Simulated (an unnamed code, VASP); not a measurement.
**Two plane-wave programs on WSeS**

File INCAR:

```
SYSTEM = WSeS
PREC = Accurate
ENCUT = 400
EDIFF = 1E-6
ISMEAR = 0
SIGMA = 0.04
LREAL = .False.
LASPH = .True.
NELM = 120
ALGO = Normal
ISIF = 2
LWAVE = .False.
LCHARG = .True.
LDIPOL = .True.
IDIPOL = 3
DIPOL = 0.5 0.5 0.628
GGA = CA
LELF = .True.
LVHAR = .True.
LVACPOTAV = .True.
NBANDS = 20
GGA_COMPAT = .False.
NELMDL = -8
```

The input KPOINTS:

```
regular mesh
0
Gamma
  12 12 1
  0 0 0
```

Contents of POSCAR:

```
WSeS
1.0
    3.2164281848      0.0000000000      0.0000000000
   -1.6082140924      2.7855085175      0.0000000000
    0.0000000000      0.0000000000     24.5600000000
S W Se
1 1 1
Direct
    0.3333333333      0.6666666667      0.5643202457
    0.6666666667      0.3333333333      0.6261393137
    0.3333333333      0.6666666667      0.6947929497
```

Input for the unnamed code:

```yaml
crystal:
  lattice:
    - [3.2164281848, 0.0, 0.0]
    - [-1.6082140924, 2.7855085175, 0.0]
    - [0.0, 0.0, 24.56]
  atoms:
    - { symbol: S, position: [0.3333333333, 0.6666666667, 0.5643202457] }
    - { symbol: W, position: [0.6666666667, 0.3333333333, 0.6261393137] }
    - { symbol: Se, position: [0.3333333333, 0.6666666667, 0.6947929497] }
basis:
  ecutwfc: 420
kpoints:
  mp_grid: { grid: [12, 12, 1] }
hamiltonian:
  xc: lda
  pseudopotentials: { kind: paw, paw: { folder: soft_1 } }
scf:
  occupations: { method: gaussian, width: 0.04 }
  n_extra_bands: 7
  max_iter: 160
output:
  forces: true
  eigenvalues: true
  write_density: true
  write_potential: true
  elf: true
  volumetric_format: npy
efield:
  axis: 3
  dipole_correction: true
```

Alike in both runs: task single point; functional LDA; k mesh 12 × 12 × 1; occupations gaussian, width 0.04 eV; no spin polarisation.

|  | VASP | unnamed code |
| --- | --- | --- |
| version | VASP 6.6.1 | unnamed code |
| potentials or method | VASP PAW LDA potentials, release 64 (S, W_sv, Se), cutoff 400 eV | scalar-relativistic, plane waves, PAW |
| valence electrons in the cell | 26 | 36 |

The unnamed code gave:

```
gap on the k mesh at the Fermi level (eV) : 1.75
least direct gap on the mesh (eV)         : 1.75
rms of the force components (eV/Å)        : 0.024
```

What did VASP give for the same quantities?

gap on the k mesh at the Fermi level (eV): 1.75; least direct gap on the mesh (eV): 1.75; rms of the force components (eV/Å): 0.050.

The unnamed code warns that its potentials were made for another functional, while VASP's fit it. LDA's correlation is that of Perdew and Zunger in VASP and of Perdew and Wang (1992) in the unnamed code. Atom by atom the forces differ by 0.042 eV/Å (rms over components). VASP's potentials hold 26 valence electrons a cell and the unnamed code's 36, so a difference there can come from the potentials and not from the codes. The unnamed code's warnings: xc potential rough in thin density.

Spin-orbit coupling is off throughout.

Time and hardware:

|  | unnamed code | VASP |
| --- | --- | --- |
| wall time | 6.2 s | not given |
| run on | 2 threads | 1 core |
| processor | Intel Xeon Platinum 8488C (Sapphire Rapids) | Intel Xeon Platinum 8375C (Ice Lake) |
| launch command | `dft run input.yaml --threads 2 --pin off --max-ram 5120MiB --backend cpu --events-out ev --progress --plain --runs-dir out` | `mpirun -np 1 vasp_std > vasp.out` |

Each time is that of a single run on a host shared with other jobs, which can slow it. A run may also have computed things that aren't shown. The unnamed code was a development build. These times show the scale of the cost.
